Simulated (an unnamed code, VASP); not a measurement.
## One calculation of KMgF3, two programs

```xyz
10
Lattice="6.2951 0.0000 0.0000 -3.1475 5.4517 0.0000 0.0000 0.0000 4.5810" Properties=species:S:1:pos:R:3 pbc="T T T"
K     0.0000    0.0000    2.2905
K     0.0000    0.0000    0.0000
Mg    0.0000    3.6345    3.4358
Mg    3.1475    1.8172    1.1453
F     0.0000    2.1705    1.1453
F     4.4154    1.0852    3.4358
F     3.1475    3.2812    3.4358
F    -1.2678    4.3664    1.1453
F     1.2678    4.3664    1.1453
F     1.8797    1.0852    3.4358
```

Alike in both runs: task relaxation of cell and atoms; functional PBE; k mesh 6 × 6 × 6; occupations gaussian, width 0.02 eV; no spin polarisation.

|  | VASP | unnamed code |
| --- | --- | --- |
| version | VASP 6.6.1 | unnamed code |
| potentials or method | VASP PAW PBE potentials, release 64 (K_sv, Mg, F) | scalar-relativistic, plane waves, PAW |
| plane-wave cutoff (eV) | 600 | 420 |
| valence electrons in the cell | 64 | 80 |

```tsv
	VASP	unnamed code	unnamed code less VASP
gap on the k mesh at the Fermi level, each at its own relaxed structure (eV)	2.02	2.12	+0.099
relaxed volume (Å³/atom)	15.83	15.80	-0.028
relaxed length of the cell vector where the two differ most in proportion (Å)	4.597	4.569	-0.0280
```

VASP's potentials hold 64 valence electrons a cell and the unnamed code's 80, so a difference there can come from the potentials and not from the codes.

Time and hardware:

- unnamed code: 105 s of wall time on 1 thread of an Arm Neoverse V1, started by `dft run input.yaml --threads 1 --pin off --max-ram 2560MiB --backend cpu --events-out ev --progress --plain --runs-dir out`.

Each run was timed once on a host shared with other jobs, which can slow it. The unnamed code's time covers its whole relaxation, of 7 steps. The unnamed code was a development build. These times show the scale of the cost.
